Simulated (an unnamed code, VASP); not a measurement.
## AgCl in VASP and in the unnamed code

```
Ag Cl
1.0
     0.00000    2.88408    2.88408
     2.88408    0.00000    2.88408
     2.88408    2.88408    0.00000
Ag Cl
1 1
Direct
  0.50000 0.50000 0.50000
  0.00000 0.00000 0.00000
```

Change from the starting cell: strain +0.040 along x and y, +0.040 along z, atoms carried along.

Alike in both runs: task single point; functional r2SCAN; k mesh 8 × 8 × 8; occupations gaussian, width 0.05 eV; no spin polarisation.

|  | VASP | unnamed code |
| --- | --- | --- |
| version | VASP 6.6.1 | unnamed code |
| potentials or method | VASP PAW PBE potentials, release 64 (Ag, Cl) | scalar-relativistic, plane waves, PAW |
| plane-wave cutoff (eV) | 550 | 500 |
| valence electrons in the cell | 18 | 26 |

VASP gave:

| Item | Value |
| --- | --- |
| gap on the k mesh at the Fermi level (eV) | 1.46 |
| least direct gap on the mesh (eV) | 3.35 |
| pressure (GPa) | -4.5 |

**Question.** Estimate the unnamed code's values.

**Answer.** gap on the k mesh at the Fermi level (eV): 1.51; least direct gap on the mesh (eV): 3.40; pressure (GPa): -4.4.

VASP's potentials were made for PBE, not for r2SCAN. With one functional, cell and mesh, what is left measures potentials, basis and numerics. VASP's potentials hold 18 valence electrons a cell and the unnamed code's 26, so a difference there can come from the potentials and not from the codes.

How long it took:

|  | VASP | unnamed code |
| --- | --- | --- |
| wall time | not given | 4.5 s |
| run on | 1 core | 1 thread |
| processor | Intel Xeon 6975P-C (Granite Rapids) | Arm Neoverse V1 |
| launch command | `mpirun -np 1 vasp_std > vasp.out` | `dft run input.yaml --threads 1 --pin off --max-ram 2560MiB --backend cpu --events-out ev --progress --plain --runs-dir out` |

Each run was timed once on a host shared with other jobs, which can slow it. A run may also have computed things that aren't shown. The unnamed code was a development build.
